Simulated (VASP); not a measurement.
# GaAs (I-4m2) in VASP: further runs

Runs on GaAs. Level: r2SCAN. Tasks: single point.

Everything below comes from runs of VASP 6.6.1. Logs are shortened: lines on timing, memory, paths and dates and some standing lists are left out, and cuts for length are marked.

## (1) The cell of the first run

It takes space group I-4m2 (No. 119, tetragonal). The conventional cell has a = 4.127 Å, b = 4.127 Å, c = 5.519 Å, α = 90.00°, β = 90.00°, γ = 90.00°. Within 3.3 Å of Ga (site symmetry -4m2) lie 4 As at 2.48 Å. As (site symmetry -4m2) has 4 Ga at 2.48 Å within 3.3 Å.

## (2) Single point, r2SCAN, non-collinear spin, zero start, spin-orbit coupling (epitaxial xy strain +3.0%)

POSCAR

```
GaAs
1.0
    0.0000000000      2.9180776483      2.7593695201
    2.9180776483      0.0000000000      2.7593695201
    2.9180776483      2.9180776483      0.0000000000
Ga As
1 1
Direct
    0.0000000000      0.0000000000      0.0000000000
    0.2500000000      0.2500000000      0.2500000000
```

INCAR.step1

```
SYSTEM = GaAs
  ALGO = Normal
  EDIFF = 1E-4
  ENCUT = 520
  GGA = PE
  GGA_COMPAT = .FALSE.
  ISMEAR = -1
  LASPH = .TRUE.
  LCHARG = .FALSE.
  LREAL = .FALSE.
  LSORBIT = .TRUE.
  LWAVE = .TRUE.
  MAGMOM = 0 0 0 0 0 0
  NBANDS = 30
  NELM = 150
  PREC = Accurate
  SIGMA = 0.02
```

INCAR.step2

```
SYSTEM = GaAs
  ALGO = Normal
  EDIFF = 1E-7
  ENCUT = 520
  GGA_COMPAT = .FALSE.
  ISIF = 2
  ISMEAR = -1
  ISTART = 1
  LASPH = .TRUE.
  LCHARG = .FALSE.
  LMIXTAU = .TRUE.
  LORBIT = 11
  LORBMOM = .TRUE.
  LREAL = .FALSE.
  LSORBIT = .TRUE.
  LWAVE = .FALSE.
  MAGMOM = 0 0 0 0 0 0
  METAGGA = R2SCAN
  NBANDS = 30
  NELM = 150
  PREC = Accurate
  SIGMA = 0.02
```

KPOINTS

```
k-points
0
G
  8 8 8
  0 0 0
```

Potentials or basis: VASP PAW PBE potentials, release 64 (Ga_d, As).

Started as:

```bash
> cat potpaw_PBE.64/Ga_d/POTCAR potpaw_PBE.64/As/POTCAR > POTCAR
> cp INCAR.step1 INCAR
> mpirun -np 1 vasp_ncl > vasp.out
> cp INCAR.step2 INCAR
> mpirun -np 1 vasp_ncl > vasp.out
```

OUTCAR:

```text
SYSTEM = GaAs
   EDIFF = 1E-7
   ENCUT = 520
   ISIF = 2
   ISMEAR = -1
   ISTART = 1
   LASPH = .TRUE.
   LORBIT = 11
   LREAL = .FALSE.
   LSORBIT = .TRUE.
   METAGGA = R2SCAN
   NELM = 150
   PREC = Accurate

 ion  position               nearest neighbor table
   1  0.000  0.000  0.000-   2 2.48   2 2.48   2 2.48   2 2.48
   2  0.250  0.250  0.250-   1 2.48   1 2.48   1 2.48   1 2.48

  LATTYP: Found a body centered tetragonal cell.
 ALAT       =     4.1267849863
 C/A-ratio  =     1.3372974503

  Lattice vectors:

 A1 = (   0.0000000000,  -2.9180776483,  -2.7593695201)
 A2 = (   0.0000000000,   2.9180776483,  -2.7593695201)
 A3 = (   2.9180776483,   0.0000000000,   2.7593695201)

Analysis of symmetry for initial positions (statically):
=====================================================================
 Subroutine PRICEL returns:
 Original cell was already a primitive cell.

 Routine SETGRP: Setting up the symmetry group for a
 body centered tetragonal supercell.

 Subroutine GETGRP returns: Found  8 space group operations
 (whereof  8 operations were pure point group operations)
 out of a pool of 16 trial point group operations.

The static configuration has the point symmetry D_2d.

Analysis of symmetry for dynamics (positions and initial velocities):
=====================================================================
 Subroutine PRICEL returns:
 Original cell was already a primitive cell.

 Routine SETGRP: Setting up the symmetry group for a
 body centered tetragonal supercell.

 Subroutine GETGRP returns: Found  8 space group operations
 (whereof  8 operations were pure point group operations)
 out of a pool of 16 trial point group operations.

The dynamic configuration has the point symmetry D_2d.

Analysis of structural, dynamic, and magnetic symmetry:
=====================================================================
 Subroutine PRICEL returns:
 Original cell was already a primitive cell.

 Routine SETGRP: Setting up the symmetry group for a
 body centered tetragonal supercell.

 Subroutine GETGRP returns: Found  8 space group operations
 (whereof  8 operations were pure point group operations)
 out of a pool of 16 trial point group operations.

The overall configuration has the point symmetry D_2d.

 Subroutine INISYM returns: Found  8 space group operations
 (whereof  8 operations are pure point group operations),
 and found     1 'primitive' translations

----------------------------------------------------------------------------------------

                                     Primitive cell

[... 964 lines left out ...]
    total drift:                                0.000046      0.000046     -0.000058

  FREE ENERGIE OF THE ION-ELECTRON SYSTEM (eV)
  ---------------------------------------------------
  free  energy   TOTEN  =       -27.0411414984 eV

  energy  without entropy=      -27.0411414410  energy(sigma->0) =      -27.04114147

 orbital moment (x)

 # of ion     p       d       tot
 ----------------------------------------
  1        -0.000  -0.000  -0.000
  2         0.000   0.000   0.000
 ----------------------------------------
            0.000  -0.000   0.000

 orbital moment (y)

 # of ion     p       d       tot
 ----------------------------------------
  1        -0.000  -0.000  -0.000
  2         0.000   0.000   0.000
 ----------------------------------------
           -0.000  -0.000  -0.000

 orbital moment (z)

 # of ion     p       d       tot
 ----------------------------------------
  1        -0.000  -0.000  -0.000
  2        -0.000   0.000  -0.000
 ----------------------------------------
           -0.000   0.000  -0.000

 Spin-Orbit-Coupling matrix elements

 Ion:    1  E_soc:     -0.0111957
 l=   1
     0.0000000    -0.0010659    -0.0010614
    -0.0010659     0.0000000    -0.0010659
    -0.0010614    -0.0010659     0.0000000
 l=   2
     0.0000000    -0.0001597     0.0000000    -0.0001597    -0.0006407
    -0.0001597     0.0000000    -0.0004815    -0.0001601    -0.0001608
     0.0000000    -0.0004815     0.0000000    -0.0004815     0.0000000
    -0.0001597    -0.0001601    -0.0004815     0.0000000    -0.0001608
    -0.0006407    -0.0001608     0.0000000    -0.0001608     0.0000000
 l=   3
     0.0000000     0.0000000     0.0000000     0.0000000     0.0000000     0.0000000     0.0000000
     0.0000000     0.0000000     0.0000000     0.0000000     0.0000000     0.0000000     0.0000000
     0.0000000     0.0000000     0.0000000     0.0000000     0.0000000     0.0000000     0.0000000
     0.0000000     0.0000000     0.0000000     0.0000000     0.0000000     0.0000000     0.0000000
     0.0000000     0.0000000     0.0000000     0.0000000     0.0000000     0.0000000     0.0000000
     0.0000000     0.0000000     0.0000000     0.0000000     0.0000000     0.0000000     0.0000000
     0.0000000     0.0000000     0.0000000     0.0000000     0.0000000     0.0000000     0.0000000

 Ion:    2  E_soc:     -0.0230035
 l=   1
     0.0000000    -0.0038511    -0.0037781
    -0.0038511     0.0000000    -0.0038511
    -0.0037781    -0.0038511     0.0000000
 l=   2
     0.0000000    -0.0000038     0.0000000    -0.0000038    -0.0000033
    -0.0000038     0.0000000    -0.0000026    -0.0000035    -0.0000010
     0.0000000    -0.0000026     0.0000000    -0.0000026     0.0000000
    -0.0000038    -0.0000035    -0.0000026     0.0000000    -0.0000010
    -0.0000033    -0.0000010     0.0000000    -0.0000010     0.0000000
 l=   3
     0.0000000     0.0000000     0.0000000     0.0000000     0.0000000     0.0000000     0.0000000
     0.0000000     0.0000000     0.0000000     0.0000000     0.0000000     0.0000000     0.0000000
     0.0000000     0.0000000     0.0000000     0.0000000     0.0000000     0.0000000     0.0000000
     0.0000000     0.0000000     0.0000000     0.0000000     0.0000000     0.0000000     0.0000000
     0.0000000     0.0000000     0.0000000     0.0000000     0.0000000     0.0000000     0.0000000
     0.0000000     0.0000000     0.0000000     0.0000000     0.0000000     0.0000000     0.0000000
     0.0000000     0.0000000     0.0000000     0.0000000     0.0000000     0.0000000     0.0000000

 total charge

# of ion       s       p       d       tot
------------------------------------------
    1        0.847   0.755   9.992  11.593
    2        1.207   1.609   0.029   2.845
--------------------------------------------------
tot          2.054   2.364  10.021  14.439

 magnetization (x)

# of ion       s       p       d       tot
------------------------------------------
    1        0.000   0.000  -0.000   0.000
    2        0.000  -0.000   0.000  -0.000
--------------------------------------------------
tot          0.000  -0.000  -0.000   0.000

 magnetization (y)

# of ion       s       p       d       tot
------------------------------------------
    1        0.000   0.000   0.000   0.000
    2       -0.000   0.000  -0.000  -0.000
--------------------------------------------------
tot         -0.000   0.000   0.000  -0.000

 magnetization (z)

# of ion       s       p       d       tot
------------------------------------------
    1        0.000   0.000   0.000   0.000
    2        0.000  -0.000  -0.000  -0.000
--------------------------------------------------
tot          0.000   0.000  -0.000   0.000
```

OUTCAR.step1:

```text
SYSTEM = GaAs
   EDIFF = 1E-4
   ENCUT = 520
   GGA = PE
   ISMEAR = -1
[... 1079 lines left out ...]
     0.0000000     0.0000000     0.0000000     0.0000000     0.0000000     0.0000000     0.0000000
     0.0000000     0.0000000     0.0000000     0.0000000     0.0000000     0.0000000     0.0000000
     0.0000000     0.0000000     0.0000000     0.0000000     0.0000000     0.0000000     0.0000000
     0.0000000     0.0000000     0.0000000     0.0000000     0.0000000     0.0000000     0.0000000
     0.0000000     0.0000000     0.0000000     0.0000000     0.0000000     0.0000000     0.0000000
     0.0000000     0.0000000     0.0000000     0.0000000     0.0000000     0.0000000     0.0000000

=======================================================================

 ========================================================
```

It took 24 min on 1 thread of Intel Xeon Platinum 8275CL at 3.00GHz (Skylake/Cascade Lake), shared host; peak memory 0.46 GiB.

Results:

- Free energy: -27.0411 eV
- Pressure: -2.2 GPa
- Net moment: 0.00 μB per cell
- Valence electrons inside the program's atomic spheres: Ga 11.59; As 2.85

Moments on the atoms (μB; x, y, z):
```
Ga  0.00 0.00 0.00
As  0.00 0.00 0.00
```

Caveat: the cell differs from its parent crystal (epitaxial xy strain +3.0%); the PAW data sets were made with another functional, which shifts forces and pressure a little.

## (3) Single point, r2SCAN, non-collinear spin, zero start, spin-orbit coupling (epitaxial xy strain +4.0%)

POSCAR

```
GaAs
1.0
    0.0000000000      2.9464084993      2.7338352897
    2.9464084993      0.0000000000      2.7338352897
    2.9464084993      2.9464084993      0.0000000000
Ga As
1 1
Direct
    0.0000000000      0.0000000000      0.0000000000
    0.2500000000      0.2500000000      0.2500000000
```

INCAR.step1

```
SYSTEM = GaAs
ALGO = Normal
EDIFF = 1E-4
ENCUT = 520
GGA = PE
GGA_COMPAT = .FALSE.
ISMEAR = -1
LASPH = .TRUE.
LCHARG = .FALSE.
LREAL = .FALSE.
LSORBIT = .TRUE.
LWAVE = .TRUE.
MAGMOM = 0 0 0 0 0 0
NBANDS = 30
NELM = 150
PREC = Accurate
SIGMA = 0.02
```

INCAR.step2

```
SYSTEM = GaAs
ALGO = Normal
EDIFF = 1E-7
ENCUT = 520
GGA_COMPAT = .FALSE.
ISIF = 2
ISMEAR = -1
ISTART = 1
LASPH = .TRUE.
LCHARG = .FALSE.
LMIXTAU = .TRUE.
LORBIT = 11
LORBMOM = .TRUE.
LREAL = .FALSE.
LSORBIT = .TRUE.
LWAVE = .FALSE.
MAGMOM = 0 0 0 0 0 0
METAGGA = R2SCAN
NBANDS = 30
NELM = 150
PREC = Accurate
SIGMA = 0.02
```

KPOINTS is that of step 2.

Potentials or basis: VASP PAW PBE potentials, release 64 (Ga_d, As).

Started as:

```bash
> cat potpaw_PBE.64/Ga_d/POTCAR potpaw_PBE.64/As/POTCAR > POTCAR
> cp INCAR.step1 INCAR
> mpirun -np 1 vasp_ncl > vasp.out
> cp INCAR.step2 INCAR
> mpirun -np 1 vasp_ncl > vasp.out
```

OUTCAR:

```text
SYSTEM = GaAs
   EDIFF = 1E-7
   ENCUT = 520
   ISIF = 2
   ISMEAR = -1
   ISTART = 1
   LASPH = .TRUE.
   LORBIT = 11
   LREAL = .FALSE.
   LSORBIT = .TRUE.
   METAGGA = R2SCAN
   NELM = 150
   PREC = Accurate

 ion  position               nearest neighbor table
   1  0.000  0.000  0.000-   2 2.49   2 2.49   2 2.49   2 2.49
   2  0.250  0.250  0.250-   1 2.49   1 2.49   1 2.49   1 2.49

  LATTYP: Found a body centered tetragonal cell.
 ALAT       =     4.1668508600
 C/A-ratio  =     1.3121829322

  Lattice vectors:

 A1 = (   0.0000000000,  -2.9464084993,  -2.7338352897)
 A2 = (   0.0000000000,   2.9464084993,  -2.7338352897)
 A3 = (   2.9464084993,   0.0000000000,   2.7338352897)

Analysis of symmetry for initial positions (statically):
=====================================================================
 Subroutine PRICEL returns:
 Original cell was already a primitive cell.

 Routine SETGRP: Setting up the symmetry group for a
 body centered tetragonal supercell.

 Subroutine GETGRP returns: Found  8 space group operations
 (whereof  8 operations were pure point group operations)
 out of a pool of 16 trial point group operations.

The static configuration has the point symmetry D_2d.

Analysis of symmetry for dynamics (positions and initial velocities):
=====================================================================
 Subroutine PRICEL returns:
 Original cell was already a primitive cell.

 Routine SETGRP: Setting up the symmetry group for a
 body centered tetragonal supercell.

 Subroutine GETGRP returns: Found  8 space group operations
 (whereof  8 operations were pure point group operations)
 out of a pool of 16 trial point group operations.

The dynamic configuration has the point symmetry D_2d.

Analysis of structural, dynamic, and magnetic symmetry:
=====================================================================
 Subroutine PRICEL returns:
 Original cell was already a primitive cell.

 Routine SETGRP: Setting up the symmetry group for a
[... 1001 lines left out ...]
  1         0.000   0.000   0.000
  2        -0.000  -0.000  -0.000
 ----------------------------------------
           -0.000   0.000   0.000

 orbital moment (z)

 # of ion     p       d       tot
 ----------------------------------------
  1        -0.000  -0.000  -0.000
  2        -0.000  -0.000  -0.000
 ----------------------------------------
           -0.000  -0.000  -0.000

 Spin-Orbit-Coupling matrix elements

 Ion:    1  E_soc:     -0.0111331
 l=   1
     0.0000000    -0.0010570    -0.0010517
    -0.0010570     0.0000000    -0.0010570
    -0.0010517    -0.0010570     0.0000000
 l=   2
     0.0000000    -0.0001592     0.0000000    -0.0001592    -0.0006394
    -0.0001592     0.0000000    -0.0004810    -0.0001597    -0.0001607
     0.0000000    -0.0004810     0.0000000    -0.0004810     0.0000000
    -0.0001592    -0.0001597    -0.0004810     0.0000000    -0.0001607
    -0.0006394    -0.0001607     0.0000000    -0.0001607     0.0000000
 l=   3
     0.0000000     0.0000000     0.0000000     0.0000000     0.0000000     0.0000000     0.0000000
     0.0000000     0.0000000     0.0000000     0.0000000     0.0000000     0.0000000     0.0000000
     0.0000000     0.0000000     0.0000000     0.0000000     0.0000000     0.0000000     0.0000000
     0.0000000     0.0000000     0.0000000     0.0000000     0.0000000     0.0000000     0.0000000
     0.0000000     0.0000000     0.0000000     0.0000000     0.0000000     0.0000000     0.0000000
     0.0000000     0.0000000     0.0000000     0.0000000     0.0000000     0.0000000     0.0000000
     0.0000000     0.0000000     0.0000000     0.0000000     0.0000000     0.0000000     0.0000000

 Ion:    2  E_soc:     -0.0231011
 l=   1
     0.0000000    -0.0038754    -0.0037788
    -0.0038754     0.0000000    -0.0038754
    -0.0037788    -0.0038754     0.0000000
 l=   2
     0.0000000    -0.0000037     0.0000000    -0.0000037    -0.0000031
    -0.0000037     0.0000000    -0.0000025    -0.0000033    -0.0000010
     0.0000000    -0.0000025     0.0000000    -0.0000025     0.0000000
    -0.0000037    -0.0000033    -0.0000025     0.0000000    -0.0000010
    -0.0000031    -0.0000010     0.0000000    -0.0000010     0.0000000
 l=   3
     0.0000000     0.0000000     0.0000000     0.0000000     0.0000000     0.0000000     0.0000000
     0.0000000     0.0000000     0.0000000     0.0000000     0.0000000     0.0000000     0.0000000
     0.0000000     0.0000000     0.0000000     0.0000000     0.0000000     0.0000000     0.0000000
     0.0000000     0.0000000     0.0000000     0.0000000     0.0000000     0.0000000     0.0000000
     0.0000000     0.0000000     0.0000000     0.0000000     0.0000000     0.0000000     0.0000000
     0.0000000     0.0000000     0.0000000     0.0000000     0.0000000     0.0000000     0.0000000
     0.0000000     0.0000000     0.0000000     0.0000000     0.0000000     0.0000000     0.0000000

 total charge

# of ion       s       p       d       tot
------------------------------------------
    1        0.848   0.743   9.990  11.580
    2        1.208   1.601   0.029   2.837
--------------------------------------------------
tot          2.056   2.344  10.018  14.418

 magnetization (x)

# of ion       s       p       d       tot
------------------------------------------
    1        0.000  -0.000   0.000  -0.000
    2       -0.000  -0.000  -0.000  -0.000
--------------------------------------------------
tot         -0.000  -0.000   0.000  -0.000

 magnetization (y)

# of ion       s       p       d       tot
------------------------------------------
    1        0.000   0.000   0.000   0.000
    2        0.000   0.000   0.000   0.000
--------------------------------------------------
tot          0.000   0.000   0.000   0.000

 magnetization (z)

# of ion       s       p       d       tot
------------------------------------------
    1        0.000   0.000   0.000   0.000
    2        0.000  -0.000   0.000  -0.000
--------------------------------------------------
tot          0.000   0.000   0.000   0.000
```

OSZICAR.step1:

```text
N       E                     dE             d eps       ncg     rms          rms(c)
DAV:   1     0.131178741857E+03    0.13118E+03   -0.83371E+03  5754   0.165E+03
DAV:   2     0.910033782607E+01   -0.12208E+03   -0.11550E+03  5490   0.443E+02
DAV:   3    -0.781525589028E+01   -0.16916E+02   -0.16689E+02  6218   0.115E+02
DAV:   4    -0.840270500533E+01   -0.58745E+00   -0.58628E+00  6316   0.233E+01
DAV:   5    -0.841279317984E+01   -0.10088E-01   -0.10087E-01  5978   0.302E+00    0.276E+00
DAV:   6    -0.827473125681E+01    0.13806E+00   -0.18991E-01  7676   0.809E+00    0.159E+00
DAV:   7    -0.825924495601E+01    0.15486E-01   -0.89800E-02  5758   0.210E+00    0.580E-01
DAV:   8    -0.826023334318E+01   -0.98839E-03   -0.14369E-02  6426   0.180E+00    0.115E-01
DAV:   9    -0.826044828807E+01   -0.21494E-03   -0.19254E-03  6362   0.854E-01    0.665E-02
DAV:  10    -0.826050925727E+01   -0.60969E-04   -0.23267E-04  6068   0.137E-01
   1 F= -.82605093E+01 E0= -.82605035E+01  d E =-.115361E-04  mag=    -0.0000     0.0000     0.0000
```

Wall time 21 min (1 thread of Intel Xeon Platinum 8275CL at 3.00GHz (Skylake/Cascade Lake), shared host); peak memory 0.46 GiB.

Results:

```
Free energy                                           : -27.0194 eV
Pressure                                              : -2.8 GPa
Net moment                                            : 0.00 μB per cell
Valence electrons inside the program's atomic spheres : Ga 11.58; As 2.84
```

Stress tensor (GPa, compression positive):
```
-4.23  0.00  0.00
 0.00 -4.23  0.00
 0.00  0.00  0.08
```

Moments on the atoms (μB; x, y, z):
```
Ga  0.00 0.00 0.00
As  0.00 0.00 0.00
```

Caveat: the cell differs from its parent crystal (epitaxial xy strain +4.0%); the PAW data sets were made with another functional, which shifts forces and pressure a little.

(Continued in part 2 of 2.)
